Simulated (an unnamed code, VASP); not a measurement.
One calculation of TiAl, two programs

```
Ti Al
1.0
     2.86726    0.00000    0.00000
    -1.43363    2.48312    0.00000
     0.00000    0.00000    4.67808
Ti Al
1 1
Direct
  0.11670 0.08543 0.87174
  0.33333 0.66667 0.50000
```

Alike in both runs: task single point; functional PBEsol; k mesh 18 × 18 × 10; occupations gaussian, width 0.15 eV; no spin polarisation.

|  | VASP | unnamed code |
| --- | --- | --- |
| version | VASP 6.6.1 | unnamed code |
| potentials or method | VASP PAW PBE potentials, release 64 (Ti_sv, Al) | scalar-relativistic, plane waves, PAW |
| plane-wave cutoff (eV) | 520 | 420 |
| valence electrons in the cell | 15 | 15 |

|  | VASP | unnamed code | unnamed code less VASP |
| --- | --- | --- | --- |
| gap on the k mesh at the Fermi level (eV) | none | none | - |
| pressure (GPa) | 15.5 | 15.6 | +0.08 |
| traceless stress, the component that is largest in VASP (GPa) | -12.82 | -12.78 | +0.035 |
| rms of the force components (eV/Å) | 3.211 | 3.207 | -0.0038 |

VASP's potentials were made for PBE, not for PBEsol. Atom by atom the forces differ by 0.004 eV/Å (rms over components). A gap of «none» marks a metal or a gap that the smearing closes.

Cost of the runs:

- unnamed code: 107 s of wall time on 1 thread of an Intel Xeon at 2.5 GHz (Skylake/Cascade Lake), started by `dft run input.yaml --threads 1 --pin off --max-ram 2560MiB --backend cpu --events-out ev --progress --plain --runs-dir out`.

Each time is that of a single run on a host shared with other jobs, which can slow it. A time includes anything else that the run computed. The unnamed code was a development build. These times show the scale of the cost.
